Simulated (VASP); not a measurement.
# Al2O3 (P-6m2) in VASP: notebook

Al2O3 is run at these levels: r2SCAN; tasks: single point.

All numbers are computed with VASP 6.6.1; they aren't measurements. Logs are shortened: lines on timing, memory, paths and dates and some standing lists are left out, and cuts for length are marked.

## 1. The cell of the first run

The structure is hexagonal, space group P-6m2 (No. 187). Conventional cell: a = 3.045 Å, b = 3.045 Å, c = 8.378 Å, α = 90.00°, β = 90.00°, γ = 120.00°. Within 2.6 Å of Al (site symmetry 3m) lie 6 O at 1.86 to 2.16 Å and 1 Al at 2.51 Å. Within 2.6 Å of O (site symmetry 3m) lie 3 Al at 1.86 Å and 3 O at 2.56 Å. O (site symmetry -6m2) has 6 Al at 2.16 Å and 6 O at 2.56 Å within 2.9 Å.

## 2. Single point, r2SCAN

Contents of POSCAR:

```
Al2O3
1.0
    3.0448872189      0.0000000000      0.0000000000
   -1.5224436095      2.6369496832      0.0000000000
    0.0000000000      0.0000000000      8.3780295585
Al O
2 3
Direct
    0.0000000000      0.0000000000      0.1499923300
    0.0000000000      0.0000000000      0.8500076700
    0.3333333333      0.6666666667      0.2223169200
    0.6666666667      0.3333333333      0.0000000000
    0.3333333333      0.6666666667      0.7776830800
```

Contents of INCAR.step1:

```
  PREC = Accurate
  ENCUT = 520
  ISMEAR = 0
  SIGMA = 0.05
  LREAL = F
  LASPH = T
  NELM = 60
  NBANDS = 20
  GGA = PE
  ALGO = Normal
  EDIFF = 1E-4
  LWAVE = T
  LCHARG = F
```

Contents of INCAR.step2:

```
  PREC = Accurate
  ENCUT = 520
  EDIFF = 1E-7
  ISMEAR = 0
  SIGMA = 0.05
  LREAL = F
  LASPH = T
  NELM = 60
  ALGO = Normal
  ISIF = 2
  LWAVE = F
  LCHARG = F
  METAGGA = R2SCAN
  LMIXTAU = T
  NBANDS = 20
  ISTART = 1
```

Contents of KPOINTS:

```
Automatic mesh
0
Gamma
  12 12 4
```

Potentials or basis: VASP PAW PBE potentials, release 64 (Al, O).

Started as:

```bash
$ cat potpaw_PBE.64/Al/POTCAR potpaw_PBE.64/O/POTCAR > POTCAR
$ cp INCAR.step1 INCAR
$ mpirun -np 1 vasp_std > vasp.out
$ cp INCAR.step2 INCAR
$ mpirun -np 1 vasp_std > vasp.out
```

OUTCAR:

```text
PREC = Accurate
   ENCUT = 520
   EDIFF = 1E-7
   ISMEAR = 0
   LREAL = F
   LASPH = T
   NELM = 60
   ISIF = 2
   METAGGA = R2SCAN
   ISTART = 1

 ion  position               nearest neighbor table
   1  0.000  0.000  0.150-   3 1.86   3 1.86   3 1.86   4 2.16   4 2.16   4 2.16   2 2.51
   2  0.000  0.000  0.850-   5 1.86   5 1.86   5 1.86   4 2.16   4 2.16   4 2.16   1 2.51
   3  0.333  0.667  0.222-   1 1.86   1 1.86   1 1.86
   4  0.667  0.333  0.000-   1 2.16   2 2.16   1 2.16   2 2.16   1 2.16   2 2.16
   5  0.333  0.667  0.778-   2 1.86   2 1.86   2 1.86

  LATTYP: Found a hexagonal cell.
 ALAT       =     3.0448872189
 C/A-ratio  =     2.7515073486

  Lattice vectors:

 A1 = (   3.0448872189,   0.0000000000,   0.0000000000)
 A2 = (  -1.5224436095,   2.6369496832,   0.0000000000)
 A3 = (   0.0000000000,   0.0000000000,   8.3780295585)

Analysis of symmetry for initial positions (statically):
=====================================================================
 Subroutine PRICEL returns:
 Original cell was already a primitive cell.

 Routine SETGRP: Setting up the symmetry group for a
 hexagonal supercell.

 Subroutine GETGRP returns: Found 12 space group operations
 (whereof 12 operations were pure point group operations)
 out of a pool of 24 trial point group operations.

The static configuration has the point symmetry D_3h.

Analysis of symmetry for dynamics (positions and initial velocities):
=====================================================================
 Subroutine PRICEL returns:
 Original cell was already a primitive cell.

 Routine SETGRP: Setting up the symmetry group for a
 hexagonal supercell.

 Subroutine GETGRP returns: Found 12 space group operations
 (whereof 12 operations were pure point group operations)
 out of a pool of 24 trial point group operations.

The dynamic configuration has the point symmetry D_3h.

 Subroutine INISYM returns: Found 12 space group operations
 (whereof 12 operations are pure point group operations),
 and found     1 'primitive' translations

----------------------------------------------------------------------------------------

                                     Primitive cell

  volume of cell :      67.2690

  direct lattice vectors                    reciprocal lattice vectors
     3.044887219  0.000000000  0.000000000     0.328419389  0.189613023  0.000000000
    -1.522443610  2.636949683  0.000000000     0.000000000  0.379226045  0.000000000
     0.000000000  0.000000000  8.378029558     0.000000000  0.000000000  0.119359808

  length of vectors
     3.044887219  3.044887219  8.378029558     0.379226045  0.379226045  0.119359808

  position of ions in fractional coordinates (direct lattice)
     0.000000000  0.000000000  0.149992330
     0.000000000  0.000000000  0.850007670
     0.333333333  0.666666667  0.222316920
     0.666666667  0.333333333  0.000000000
     0.333333333  0.666666667  0.777683080

  ion indices of the primitive-cell ions
   primitive index   ion index
                 1           1
                 2           2
                 3           3
                 4           4
                 5           5

----------------------------------------------------------------------------------------

 KPOINTS: Automatic mesh

Automatic generation of k-mesh.
 Grid dimensions read from file:
 generate k-points for:   12   12    4

 Generating k-lattice:

  Cartesian coordinates                     Fractional coordinates (reciprocal lattice)
     0.027368282  0.015801085  0.000000000     0.083333333  0.000000000  0.000000000
     0.000000000  0.031602170  0.000000000     0.000000000  0.083333333  0.000000000
     0.000000000  0.000000000  0.029839952     0.000000000  0.000000000  0.250000000

  Length of vectors
     0.031602170  0.031602170  0.029839952

  Shift w.r.t. Gamma in fractional coordinates (k-lattice)
     0.000000000  0.000000000  0.000000000

 Subroutine IBZKPT returns following result:
 ===========================================

 Found     57 irreducible k-points:

 Following reciprocal coordinates:
            Coordinates               Weight
  0.000000  0.000000  0.000000      1.000000
  0.083333 -0.000000  0.000000      6.000000
  0.166667  0.000000  0.000000      6.000000
  0.250000  0.000000  0.000000      6.000000
  0.333333  0.000000  0.000000      6.000000
  0.416667  0.000000  0.000000      6.000000
[... 16 lines left out ...]
  0.250000  0.000000  0.250000     12.000000
  0.333333  0.000000  0.250000     12.000000
 [... further k-points ...]
   k-points           NKPTS =     57   k-points in BZ     NKDIM =     57   number of bands    NBANDS=     20
   number of dos      NEDOS =    301   number of ions     NIONS =      5
   total plane-waves  NPLWV =  36864
   dimension x,y,z NGX =    24 NGY =   24 NGZ =   64
   dimension x,y,z NGXF=    48 NGYF=   48 NGZF=  128
   ions per type =               2   3
   NGX,Y,Z   is equivalent  to a cutoff of  13.10, 13.10, 12.70 a.u.
   NGXF,Y,Z  is equivalent  to a cutoff of  26.21, 26.21, 25.40 a.u.
 SYSTEM =  unknown system
   PREC   = accura    normal or accurate (medium, high low for compatibility)
   ISTART =      1    job   : 0-new  1-cont  2-samecut
   ICHARG =      0    charge: 1-file 2-atom 10-const
   ISPIN  =      1    spin polarized calculation?
   LNONCOLLINEAR =      F non collinear calculations
   LSORBIT =      F    spin-orbit coupling
   LASPH  =      T    aspherical Exc in radial PAW
   ENCUT  =  520.0 eV  38.22 Ry    6.18 a.u.   5.66  5.66 15.58*2*pi/ulx,y,z
   NELM   =     60;   NELMIN=  2; NELMDL=  0     # of ELM steps
   EDIFF  = 0.1E-06   stopping-criterion for ELM
   LREAL  =      F    real-space projection
   EDIFFG = 0.1E-05   stopping-criterion for IOM
   NSW    =      0    number of steps for IOM
   IBRION =     -1    ionic relax: 0-MD 1-quasi-New 2-CG
   NFREE  =      0    steps in history (QN), initial steepest desc. (CG)
   ISIF   =      2    stress and relaxation
   ISYM   =      2    0-nonsym 1-usesym 2-fastsym
   POTIM  = 0.5000    time-step for ionic-motion
   TEBEG  =    0.0;   TEEND  =   0.0 temperature during run
   PSTRESS=    0.0 pullay stress
   NELECT =      24.0000    total number of electrons
   NUPDOWN=      -1.0000    fix difference up-down
   EMIN   =  10.00;   EMAX   =-10.00  energy-range for DOS
   EFERMI =   0.00;   METHOD = LEGACY
   ISMEAR =     0;   SIGMA  =   0.05  broadening in eV -4-tet -1-fermi 0-gaus
   EFERMI_NEDOS =   21; number of points for ismear=-14 and -15
   IALGO  =     38    algorithm
   IMIX   =      4    mixing-type and parameters
     AMIX     =   0.40;   BMIX     =  1.00
     AMIX_MAG =   1.60;   BMIX_MAG =  1.00
  volume/ion in A,a.u.               =      13.45        90.79
  Fermi-wavevector in a.u.,A,eV,Ry     =   1.161111  2.194181 18.343074  1.348178
  Thomas-Fermi vector in A             =   2.297686
   LORBIT       =      0    0 simple, 1 ext, 2 COOP (PROOUT), +10 PAW based schemes
   METAGGA = R2SCAN    functional components
   LHFCALC =     F    Hartree Fock is set to
   AEXX    =    0.0000 exact exchange contribution
   IVDW    =     0    specifies the selected vdW correction
   LEPSILON=     F    determine dielectric tensor
   LRPA    =     F    only Hartree local field effects (RPA)
 non-spin polarized calculation
 Gauss-broadening in eV      SIGMA  =   0.05
  energy-cutoff  :      520.00
  volume of cell :       67.27
 maximum number of plane-waves:      1855
 NGX is ok and might be reduce to    24

 number of electron      24.0000005 magnetization

 Free energy of the ion-electron system (eV)
  ---------------------------------------------------
  ext. energy  EPLUGINS =         0.00000000
  ---------------------------------------------------
  free energy    TOTEN  =       -45.82984513 eV

  energy without entropy =      -45.82984513  energy(sigma->0) =      -45.82984513

 E-fermi :   1.4062     XC(G=0):  -9.0087

 val. band max:        1.1343192515   @ k =   0.3333   0.3333   0.5000
 cond. band min:       4.8609252347   @ k =   0.0000   0.0000   0.0000
 fundamental gap:      3.7266059832
 Fermi energy:         1.4061867768

 k-point     1 :       0.0000    0.0000    0.0000
  band No.  band energies     occupation
      1     -18.9783      2.00000
      2     -17.1877      2.00000
      3     -16.1787      2.00000
      4      -3.5458      2.00000
      5      -1.4437      2.00000
      6      -1.4437      2.00000
[... 12 lines left out ...]
     19      15.5467      0.00000
     20      15.5467      0.00000

 k-point     2 :       0.0833   -0.0000    0.0000
  band No.  band energies     occupation
      1     -18.9059      2.00000
      2     -17.1395      2.00000
      3     -16.1706      2.00000
      4      -3.5472      2.00000
      5      -2.0087      2.00000
      6      -1.5481      2.00000
[... 12 lines left out ...]
     19      15.0892      0.00000
     20      15.7238      0.00000

 k-point     3 :       0.1667    0.0000    0.0000
  band No.  band energies     occupation
      1     -18.6977      2.00000
      2     -17.0046      2.00000
      3     -16.1554      2.00000
      4      -3.6112      2.00000
      5      -2.9612      2.00000
      6      -1.7996      2.00000
[... 12 lines left out ...]
     19      15.2874      0.00000
     20      15.5353      0.00000

 k-point     4 :       0.2500    0.0000    0.0000
  band No.  band energies     occupation
      1     -18.3817      2.00000
      2     -16.8122      2.00000
      3     -16.1554      2.00000
      4      -3.9702      2.00000
      5      -3.8682      2.00000
      6      -2.0928      2.00000
[... 12 lines left out ...]
     19      14.7429      0.00000
     20      15.2003      0.00000

 k-point     5 :       0.3333    0.0000    0.0000
  band No.  band energies     occupation
      1     -18.0107      2.00000
      2     -16.6091      2.00000
      3     -16.1967      2.00000
      4      -4.8459      2.00000
      5      -4.2830      2.00000
      6      -2.5521      2.00000
[... 12 lines left out ...]
     19      14.7034      0.00000
     20      14.7044      0.00000

 k-point     6 :       0.4167    0.0000    0.0000
  band No.  band energies     occupation
      1     -17.6767      2.00000
      2     -16.4527      2.00000
      3     -16.2802      2.00000
      4      -5.4375      2.00000
      5      -4.6386      2.00000
      6      -2.9140      2.00000
[... 12 lines left out ...]
     19      14.6717      0.00000
     20      15.0235      0.00000

 k-point     7 :       0.5000    0.0000    0.0000
  band No.  band energies     occupation
      1     -17.5294      2.00000
      2     -16.3935      2.00000
      3     -16.3337      2.00000
      4      -5.6464      2.00000
      5      -4.7744      2.00000
      6      -3.0390      2.00000
[... 12 lines left out ...]
     19      14.8017      0.00000
     20      14.9174      0.00000
[... 277 lines left out ...]
 k-point    20 :       0.0000    0.0000    0.2500
  band No.  band energies     occupation
      1     -18.9780      2.00000
      2     -17.1883      2.00000
      3     -16.1776      2.00000
      4      -3.5530      2.00000
      5      -1.4436      2.00000
      6      -1.4436      2.00000
[... 12 lines left out ...]
     19      15.5426      0.00000
     20      15.5713      0.00000

 k-point    21 :       0.0833   -0.0000    0.2500
  band No.  band energies     occupation
      1     -18.9057      2.00000
      2     -17.1401      2.00000
      3     -16.1698      2.00000
      4      -3.5531      2.00000
      5      -2.0028      2.00000
      6      -1.5480      2.00000
[... 12 lines left out ...]
     19      15.0910      0.00000
     20      15.5397      0.00000

 k-point    22 :       0.1667    0.0000    0.2500
  band No.  band energies     occupation
      1     -18.6975      2.00000
      2     -17.0053      2.00000
      3     -16.1547      2.00000
      4      -3.6140      2.00000
      5      -2.9576      2.00000
      6      -1.7996      2.00000
[... 12 lines left out ...]
     19      14.9816      0.00000
     20      15.2887      0.00000

 k-point    23 :       0.2500    0.0000    0.2500
  band No.  band energies     occupation
      1     -18.3816      2.00000
      2     -16.8129      2.00000
      3     -16.1548      2.00000
      4      -3.9683      2.00000
      5      -3.8690      2.00000
      6      -2.0927      2.00000
[... 12 lines left out ...]
     19      14.4700      0.00000
     20      15.5463      0.00000

 k-point    24 :       0.3333    0.0000    0.2500
  band No.  band energies     occupation
      1     -18.0107      2.00000
      2     -16.6096      2.00000
      3     -16.1963      2.00000
      4      -4.8448      2.00000
      5      -4.2839      2.00000
      6      -2.5479      2.00000
[... 12 lines left out ...]
     19      14.5382      0.00000
     20      15.0262      0.00000

 [... further k-points ...]

------------------------ aborting loop because EDIFF is reached ----------------------------------------

  FORCE on cell =-STRESS in cart. coord.  units (eV):
  Direction    XX          YY          ZZ          XY          YZ          ZX
  --------------------------------------------------------------------------------------
  -------------------------------------------------------------------------------------
  Total      -10.1899246    -10.1899246      6.2354851      0.0000000      0.0000000     -0.0000000
  in kB     -242.6982312   -242.6982311    148.5134845      0.0000000      0.0000000     -0.0000000
  external PRESSURE =    -112.2943259 kB  Pullay stress =       0.0000000 kB

 VOLUME and BASIS-vectors are now :
 -----------------------------------------------------------------------------
  energy-cutoff  :      520.00
  volume of cell :       67.27
      direct lattice vectors                 reciprocal lattice vectors
     3.044887219  0.000000000  0.000000000     0.328419389  0.189613023  0.000000000
    -1.522443610  2.636949683  0.000000000     0.000000000  0.379226045  0.000000000
     0.000000000  0.000000000  8.378029558     0.000000000  0.000000000  0.119359808

 POSITION                                       TOTAL-FORCE (eV/Angst)
 -----------------------------------------------------------------------------------
      0.00000      0.00000      1.25664         0.000000     -0.000000      2.622356
      0.00000      0.00000      7.12139         0.000000     -0.000000     -2.622356
     -0.00000      1.75797      1.86258        -0.000000      0.000000     -0.064821
      1.52244      0.87898      0.00000        -0.000000     -0.000000      0.000000
     -0.00000      1.75797      6.51545        -0.000000     -0.000000      0.064821
 -----------------------------------------------------------------------------------
    total drift:                               -0.000003      0.000002      0.000000

  FREE ENERGIE OF THE ION-ELECTRON SYSTEM (eV)
  ---------------------------------------------------
  free  energy   TOTEN  =       -45.8298451267 eV

  energy  without entropy=      -45.8298451267  energy(sigma->0) =      -45.82984513
```

Run time: 9.2 min. Hardware: 1 thread of Intel Xeon 8259CL, shared host; peak memory 0.23 GiB.

What came out:

| Item | Value |
| --- | --- |
| Free energy | -45.8298 eV |
| Pressure | -11.2 GPa |
| Largest force | 2.622 eV/Å |
| Band gap on the k mesh | 3.73 eV (least direct gap 3.99 eV) |

Forces in eV/Å, atoms in the order of the input:
```
Al   0.000  0.000  2.622
Al   0.000  0.000 -2.622
O    0.000  0.000 -0.065
O    0.000  0.000  0.000
O    0.000  0.000  0.065
```

Levels at points of the mesh, in eV from the valence-band top:
| k point | band 10 | band 11 | band 12 | band 13 | band 14 | band 15 |
| --- | --- | --- | --- | --- | --- | --- |
| (0.00, 0.00, 0.00) | -1.33 | -1.33 | -0.26 | 3.73 | 6.91 | 7.66 |
| (0.50, 0.00, 0.00) | -1.41 | -0.78 | -0.63 | 6.57 | 9.41 | 9.51 |
| (0.00, 0.00, 0.50) | -1.33 | -1.33 | -0.37 | 3.87 | 6.74 | 7.51 |
| (0.50, 0.00, 0.50) | -1.41 | -0.81 | -0.59 | 6.58 | 9.35 | 9.69 |

Caveat: the stress differs along the axes, from -24 to 15 GPa; the PAW data sets were made with another functional, which shifts forces and pressure a little. A k mesh can miss the band edges.

(Continued in part 2 of 2.)
